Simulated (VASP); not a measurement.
# Ga6AsP4 (a cell with a defect) in VASP: notebook

The runs below take Ga6AsP4 (a cell with a defect) through relaxation of the atoms, single point, with PBE.

Everything below comes from runs of VASP 6.6.1. Logs are shortened: lines on timing, memory, paths and dates and some standing lists are left out, and cuts for length are marked.

## Step 1: The cell of the first run

The cell holds a defect, 11 atoms: a = 6.394 Å, b = 6.722 Å, c = 6.722 Å, α = 120.00°, β = 90.00°, γ = 90.00°.

## Step 2: Relaxation of the atoms, PBE, collinear spin (atoms taken out)

Contents of INCAR:

```
PREC     = Accurate       # precision mode
ENCUT    = 520            # plane-wave cutoff, eV
EDIFF    = 1E-6           # SCF threshold, eV
ISMEAR   = 0              # smearing method
SIGMA    = 0.02           # smearing width, eV
LREAL    = False          # projectors in reciprocal space
LASPH    = True           # aspherical terms in the spheres
NELM     = 150            # most SCF steps
ALGO     = Normal         # electronic algorithm
ISIF     = 2              # what is computed and relaxed
LWAVE    = False          # write WAVECAR
LCHARG   = False          # write CHGCAR
ISPIN    = 2              # spin polarisation
MAGMOM   = 0 0 0 0 0 0 1 0 0 0 0 # initial moments
LORBIT   = 11             # projections on sites
GGA      = PE             # functional
IBRION   = 2              # ionic algorithm
NSW      = 80             # ionic steps
EDIFFG   = -0.02          # ionic threshold
KPAR     = 4
```

Contents of KPOINTS:

```
Automatic mesh
0
Gamma
  2 3 3
  0.5 0 0
```

Contents of POSCAR:

```
Ga6AsP4
1.0
    0.0000000000      0.0000000000      6.3938254255
    5.8216461915      3.3611289958      0.0000000000
   -5.8216461915      3.3611289958      0.0000000000
Ga As P
6 1 4
Direct
    0.4999503398      0.3333333333      1.0000000000
    0.4999503398      0.6666666667      0.6666666667
    0.4999503398      0.0000000000      0.3333333333
    0.9999503398      0.3333333333      0.3333333333
    0.9999503398      0.6666666667      0.0000000000
    0.9999503398      0.0000000000      0.6666666667
    0.8740496602      0.3333333333      1.0000000000
    0.8740496602      0.6666666667      0.6666666667
    0.3740496602      0.3333333333      0.3333333333
    0.3740496602      0.6666666667      0.0000000000
    0.3740496602      0.0000000000      0.6666666667
```

Potentials or basis: VASP PAW PBE potentials, release 64 (Ga_d, As, P).

Started as:

```console
$ cat potpaw_PBE.64/Ga_d/POTCAR potpaw_PBE.64/As/POTCAR potpaw_PBE.64/P/POTCAR > POTCAR
$ mpirun -np 4 vasp_std > vasp.out
```

OUTCAR:

```text
PREC = Accurate
   ENCUT = 520
   EDIFF = 1E-6
   ISMEAR = 0
   LREAL = False
   LASPH = True
   NELM = 150
   ISIF = 2
   ISPIN = 2
   LORBIT = 11
   GGA = PE
   IBRION = 2
   NSW = 80
   EDIFFG = -0.02

 ion  position               nearest neighbor table
   1  0.500  0.333  0.000-   9 2.38  11 2.38  10 2.38   7 2.39
   2  0.500  0.667  0.667-  10 2.38  11 2.38   9 2.38   8 2.39
   3  0.500  0.000  0.333-   9 2.38  10 2.38  11 2.38
   4  1.000  0.333  0.333-   7 2.38   8 2.38   9 2.39
   5  1.000  0.667  0.000-   8 2.38   7 2.38  10 2.39
   6  1.000  0.000  0.667-   8 2.38   7 2.38  11 2.39
   7  0.874  0.333  0.000-   4 2.38   6 2.38   5 2.38   1 2.39
   8  0.874  0.667  0.667-   5 2.38   6 2.38   4 2.38   2 2.39
   9  0.374  0.333  0.333-   1 2.38   3 2.38   2 2.38   4 2.39
  10  0.374  0.667  0.000-   2 2.38   3 2.38   1 2.38   5 2.39
  11  0.374  0.000  0.667-   2 2.38   1 2.38   3 2.38   6 2.39

  LATTYP: Found a hexagonal cell.
 ALAT       =     6.7222579916
 C/A-ratio  =     0.9511425229

  Lattice vectors:

 A1 = (   5.8216461915,   3.3611289958,   0.0000000000)
 A2 = (  -5.8216461915,   3.3611289958,   0.0000000000)
 A3 = (   0.0000000000,   0.0000000000,   6.3938254255)

Analysis of symmetry for initial positions (statically):
=====================================================================
 Subroutine PRICEL returns:
 Original cell was already a primitive cell.

 Routine SETGRP: Setting up the symmetry group for a
 hexagonal supercell.

 Subroutine GETGRP returns: Found  3 space group operations
 (whereof  1 operations were pure point group operations)
 out of a pool of 24 trial point group operations.

The static configuration has the point symmetry C_1 .
 The point group associated with its full space group is C_3 .

Analysis of symmetry for dynamics (positions and initial velocities):
=====================================================================
 Subroutine PRICEL returns:
 Original cell was already a primitive cell.

 Routine SETGRP: Setting up the symmetry group for a
 hexagonal supercell.

 Subroutine GETGRP returns: Found  3 space group operations
 (whereof  1 operations were pure point group operations)
 out of a pool of 24 trial point group operations.

The dynamic configuration has the point symmetry C_1 .
 The point group associated with its full space group is C_3 .

Analysis of structural, dynamic, and magnetic symmetry:
=====================================================================
 Subroutine PRICEL returns:
 Original cell was already a primitive cell.

 Routine SETGRP: Setting up the symmetry group for a
 hexagonal supercell.

 Subroutine GETGRP returns: Found  3 space group operations
 (whereof  1 operations were pure point group operations)
 out of a pool of 24 trial point group operations.

The overall configuration has the point symmetry C_1 .
 The point group associated with its full space group is C_3 .

 Subroutine INISYM returns: Found  3 space group operations
 (whereof  1 operations are pure point group operations),
 and found     1 'primitive' translations

----------------------------------------------------------------------------------------

                                     Primitive cell

  volume of cell :     250.2198

  direct lattice vectors                    reciprocal lattice vectors
     0.000000000  0.000000000  6.393825426     0.000000000  0.000000000  0.156400892
     5.821646192  3.361128996  0.000000000     0.085886360  0.148759539  0.000000000
    -5.821646192  3.361128996  0.000000000    -0.085886360  0.148759539  0.000000000

  length of vectors
     6.393825426  6.722257992  6.722257992     0.156400892  0.171772720  0.171772720

  position of ions in fractional coordinates (direct lattice)
     0.499950340  0.333333333  1.000000000
     0.499950340  0.666666667  0.666666667
     0.499950340  1.000000000  0.333333333
     0.999950340  0.333333333  0.333333333
     0.999950340  0.666666667  1.000000000
     0.999950340  1.000000000  0.666666667
     0.874049660  0.333333333  1.000000000
     0.874049660  0.666666667  0.666666667
     0.374049660  0.333333333  0.333333333
     0.374049660  0.666666667  1.000000000
     0.374049660  1.000000000  0.666666667

  ion indices of the primitive-cell ions
   primitive index   ion index
                 1           1
                 2           2
                 3           3
                 4           4
                 5           5
                 6           6
                 7           7
                 8           8
                 9           9
                10          10
                11          11

----------------------------------------------------------------------------------------

 KPOINTS: Automatic mesh

Automatic generation of k-mesh.
 Grid dimensions read from file:
 generate k-points for:    2    3    3

 Generating k-lattice:

  Cartesian coordinates                     Fractional coordinates (reciprocal lattice)
     0.000000000  0.000000000  0.078200446     0.500000000  0.000000000  0.000000000
     0.028628787  0.049586513  0.000000000     0.000000000  0.333333333 -0.000000000
    -0.028628787  0.049586513  0.000000000     0.000000000 -0.000000000  0.333333333

  Length of vectors
     0.078200446  0.057257573  0.057257573

  Shift w.r.t. Gamma in fractional coordinates (k-lattice)
     0.500000000  0.000000000  0.000000000

 Subroutine IBZKPT returns following result:
 ===========================================

 Found      5 irreducible k-points:

 Following reciprocal coordinates:
            Coordinates               Weight
  0.250000  0.000000  0.000000      2.000000
  0.250000  0.333333  0.000000      6.000000
  0.250000  0.000000  0.333333      6.000000
  0.250000  0.333333  0.333333      2.000000
  0.250000 -0.333333 -0.333333      2.000000
   k-points           NKPTS =      5   k-points in BZ     NKDIM =      5   number of bands    NBANDS=     62
   number of dos      NEDOS =    301   number of ions     NIONS =     11
   total plane-waves  NPLWV = 120000
   dimension x,y,z NGX =    48 NGY =   50 NGZ =   50
   dimension x,y,z NGXF=    96 NGYF=  100 NGZF=  100
   ions per type =               6   1   4
   NGX,Y,Z   is equivalent  to a cutoff of  12.48, 12.37, 12.37 a.u.
   NGXF,Y,Z  is equivalent  to a cutoff of  24.96, 24.73, 24.73 a.u.
 SYSTEM =  unknown system
   PREC   = accura    normal or accurate (medium, high low for compatibility)
   ISTART =      0    job   : 0-new  1-cont  2-samecut
   ICHARG =      2    charge: 1-file 2-atom 10-const
   ISPIN  =      2    spin polarized calculation?
   LNONCOLLINEAR =      F non collinear calculations
   LSORBIT =      F    spin-orbit coupling
   LASPH  =      T    aspherical Exc in radial PAW
   ENCUT  =  520.0 eV  38.22 Ry    6.18 a.u.  11.89 12.50 12.50*2*pi/ulx,y,z
   NELM   =    150;   NELMIN=  2; NELMDL= -5     # of ELM steps
   EDIFF  = 0.1E-05   stopping-criterion for ELM
   LREAL  =      F    real-space projection
   EDIFFG = -.2E-01   stopping-criterion for IOM
   NSW    =     80    number of steps for IOM
   IBRION =      2    ionic relax: 0-MD 1-quasi-New 2-CG
   NFREE  =      1    steps in history (QN), initial steepest desc. (CG)
   ISIF   =      2    stress and relaxation
   ISYM   =      2    0-nonsym 1-usesym 2-fastsym
   POTIM  = 0.5000    time-step for ionic-motion
   TEBEG  =    0.0;   TEEND  =   0.0 temperature during run
   PSTRESS=    0.0 pullay stress
   NELECT =     103.0000    total number of electrons
   NUPDOWN=      -1.0000    fix difference up-down
   EMIN   =  10.00;   EMAX   =-10.00  energy-range for DOS
   EFERMI =   0.00;   METHOD = LEGACY
   ISMEAR =     0;   SIGMA  =   0.02  broadening in eV -4-tet -1-fermi 0-gaus
   EFERMI_NEDOS =   21; number of points for ismear=-14 and -15
   IALGO  =     38    algorithm
   IMIX   =      4    mixing-type and parameters
     AMIX     =   0.40;   BMIX     =  1.00
     AMIX_MAG =   1.60;   BMIX_MAG =  1.00
  volume/ion in A,a.u.               =      22.75       153.51
  Fermi-wavevector in a.u.,A,eV,Ry     =   1.217811  2.301330 20.178314  1.483064
  Thomas-Fermi vector in A             =   2.353119
   LORBIT       =     11    0 simple, 1 ext, 2 COOP (PROOUT), +10 PAW based schemes
   GGA     = PE    functional components
   LHFCALC =     F    Hartree Fock is set to
   AEXX    =    0.0000 exact exchange contribution
   IVDW    =     0    specifies the selected vdW correction
   LEPSILON=     F    determine dielectric tensor
   LRPA    =     F    only Hartree local field effects (RPA)
 conjugate gradient relaxation of ions
 spin polarized calculation
 Gauss-broadening in eV      SIGMA  =   0.02
  energy-cutoff  :      520.00
  volume of cell :      250.22
 maximum number of plane-waves:      6750
 NGX is ok and might be reduce to    48
   NGX = 23   NGY = 25   NGZ = 25

--------------------------------------- Ionic step        1  -------------------------------------------

 number of electron     103.0000006 magnetization       0.3333634

 Free energy of the ion-electron system (eV)
  ---------------------------------------------------
  ext. energy  EPLUGINS =         0.00000000
  ---------------------------------------------------
  free energy    TOTEN  =       -44.84819599 eV

  energy without entropy =      -44.84448650  energy(sigma->0) =      -44.84634125

------------------------ aborting loop because EDIFF is reached ----------------------------------------

  FORCE on cell =-STRESS in cart. coord.  units (eV):
  Direction    XX          YY          ZZ          XY          YZ          ZX
  --------------------------------------------------------------------------------------
  -------------------------------------------------------------------------------------
  Total        2.4994158      2.4994158     -0.2261534      0.0000005      0.0000000      0.0000000
  in kB       16.0039556     16.0039556     -1.4480777      0.0000034      0.0000000      0.0000000
  external PRESSURE =      10.1866112 kB  Pullay stress =       0.0000000 kB
[... 116 lines left out ...]
  FREE ENERGIE OF THE ION-ELECTRON SYSTEM (eV)
  ---------------------------------------------------
  free  energy   TOTEN  =       -45.1726615537 eV

  energy  without entropy=      -45.1689146438  energy(sigma->0) =      -45.17078810

[... ionic steps 4 to 15 ...]

--------------------------------------- Ionic step       16  -------------------------------------------

 number of electron     103.0000004 magnetization       0.3333330

------------------------ aborting loop because EDIFF is reached ----------------------------------------
[... 85 lines left out ...]
--------------------------------------- Ionic step       18  -------------------------------------------

 number of electron     103.0000004 magnetization       0.3333330

 Free energy of the ion-electron system (eV)
  ---------------------------------------------------
  ext. energy  EPLUGINS =         0.00000000
  ---------------------------------------------------
  free energy    TOTEN  =       -45.41098673 eV

  energy without entropy =      -45.40722647  energy(sigma->0) =      -45.40910660

 E-fermi :   4.0282     XC(G=0):  -9.4643

 val. band max:        4.0278994314   @ k =   0.2500   0.3333   0.0000
 cond. band min:       4.0285592724   @ k =   0.2500   0.0000   0.3333
 fundamental gap:      0.0006598411
 Fermi energy:         4.0282293599

 spin component 1

 k-point     1 :       0.2500    0.0000    0.0000
  band No.  band energies     occupation
      1     -11.2325      1.00000
      2     -11.2208      1.00000
      3     -11.2208      1.00000
      4     -11.1080      1.00000
      5     -11.1079      1.00000
      6     -10.9414      1.00000
[... 314 lines left out ...]
     61       7.6408      0.00000
     62       7.6474      0.00000
 Fermi energy:         4.0282293599

 spin component 2

 k-point     1 :       0.2500    0.0000    0.0000
  band No.  band energies     occupation
      1     -11.2295      1.00000
      2     -11.2181      1.00000
      3     -11.2181      1.00000
      4     -11.1064      1.00000
      5     -11.1064      1.00000
      6     -10.9402      1.00000
[... 352 lines left out ...]
  FREE ENERGIE OF THE ION-ELECTRON SYSTEM (eV)
  ---------------------------------------------------
  free  energy   TOTEN  =       -45.4109867257 eV

  energy  without entropy=      -45.4072264741  energy(sigma->0) =      -45.40910660

 reached required accuracy - stopping structural energy minimisation

 total charge

# of ion       s       p       d       tot
------------------------------------------
    1        0.863   0.797  10.001  11.661
    2        0.857   0.807  10.007  11.670
    3        0.914   0.723   9.991  11.629
    4        0.943   0.602   9.965  11.510
    5        0.943   0.602   9.965  11.510
    6        0.943   0.602   9.965  11.510
    7        1.246   1.485   0.027   2.758
    8        1.057   1.422   0.000   2.479
    9        1.032   1.481   0.000   2.513
   10        1.032   1.481   0.000   2.513
   11        1.032   1.481   0.000   2.513
--------------------------------------------------
tot         10.861  11.482  59.922  82.265

 magnetization (x)

# of ion       s       p       d       tot
------------------------------------------
    1       -0.000   0.002   0.001   0.003
    2       -0.000   0.002   0.001   0.002
    3        0.002   0.005   0.000   0.008
    4        0.024   0.013   0.001   0.037
    5        0.024   0.013   0.001   0.037
    6        0.024   0.013   0.001   0.037
    7        0.008   0.007   0.001   0.015
    8        0.008   0.008   0.000   0.016
    9        0.001   0.007   0.000   0.008
   10        0.001   0.007   0.000   0.008
   11        0.001   0.007   0.000   0.008
--------------------------------------------------
tot          0.092   0.082   0.004   0.178
```

Wall time 11 min (4 MPI ranks of Intel Xeon Platinum 8488C (Sapphire Rapids), shared host); peak memory 0.5 GiB.

What came out:

```
Free energy                                           : -45.4110 eV
Energy gained by relaxing                             : 51.2 meV/atom
Ionic steps                                           : 18
Pressure after relaxing                               : -2.0 GPa
Largest force after relaxing                          : 0.020 eV/Å
Net moment                                            : 0.33 μB per cell
Site moments                                          : Ga +0.00, +0.01, +0.04 (each value once); As +0.01; P +0.02, +0.01 (each value once) μB
Valence electrons inside the program's atomic spheres : Ga 11.66, 11.67, 11.63, 11.51 (each value once); As 2.76; P 2.48, 2.51 (each value once)
```

Forces on the atoms (eV/Å):
```
Ga   0.000  0.000 -0.019
Ga   0.000  0.000  0.004
Ga   0.000  0.000  0.000
Ga  -0.008 -0.018  0.000
Ga  -0.012  0.016  0.000
Ga   0.020  0.002  0.000
As   0.000  0.000  0.004
P    0.000  0.000  0.018
P   -0.009  0.001 -0.002
P    0.005  0.007 -0.002
P    0.003 -0.008 -0.002
```

Step by step:
```tsv
step	energy change (eV)	largest force (eV/Å)	pressure (GPa)
1	0.0000	1.1179	1.02
2	-0.1687	0.7857	0.49
3	-0.3245	0.7046	-0.70
4	-0.4478	0.4851	-1.51
5	-0.4985	0.3370	-2.30
6	-0.5359	0.1740	-2.48
7	-0.5377	0.2108	-2.51
8	-0.5454	0.1261	-2.53
9	-0.5454	0.1250	-2.53
10	-0.5479	0.1192	-2.46
11	-0.5508	0.1247	-2.33
12	-0.5523	0.1147	-2.28
13	-0.5561	0.0802	-2.18
14	-0.5595	0.1137	-1.97
15	-0.5617	0.0483	-1.93
16	-0.5619	0.0436	-1.93
17	-0.5626	0.0238	-1.94
18	-0.5628	0.0199	-1.95
```

Final structure:
```xyz
11
Lattice="0.0000 0.0000 6.3938 5.8216 3.3611 0.0000 -5.8216 3.3611 0.0000" Properties=species:S:1:pos:R:3 pbc="T T T"
Ga    1.9405    1.1204    3.1981
Ga    0.0000    4.4815    3.2767
Ga    3.8811    4.4815    3.0948
Ga   -0.3296    2.1286    6.3410
Ga    3.9487    2.5823    6.3410
Ga    2.2025    5.3725    6.3410
As    1.9405    1.1204    5.6612
P     0.0000    4.4815    5.6491
P    -0.0132    2.2532    2.4065
P    -1.9231    5.6071    2.4065
P     1.9364    5.5842    2.4065
```

Levels at points of the mesh, in eV from the Fermi level:
Spin up:
```csv
k point,band 47,band 48,band 49,band 50,band 51,band 52,band 53,band 54,band 55,band 56
"(0.25, 0.00, 0.00)",-2.19,-2.17,-1.32,-1.06,-1.05,0.45,1.44,1.55,1.57,3.14
```
Spin down:
```
           k point  band 49  band 50  band 51  band 52  band 53  band 54
(0.25, 0.00, 0.00)    -1.28    -1.05    -1.04     0.48     1.46     1.60
```

Caveat: the k points lie up to 0.49 Å⁻¹ apart; the cell differs from its parent crystal (atoms taken out).

(Continued in part 2 of 2.)
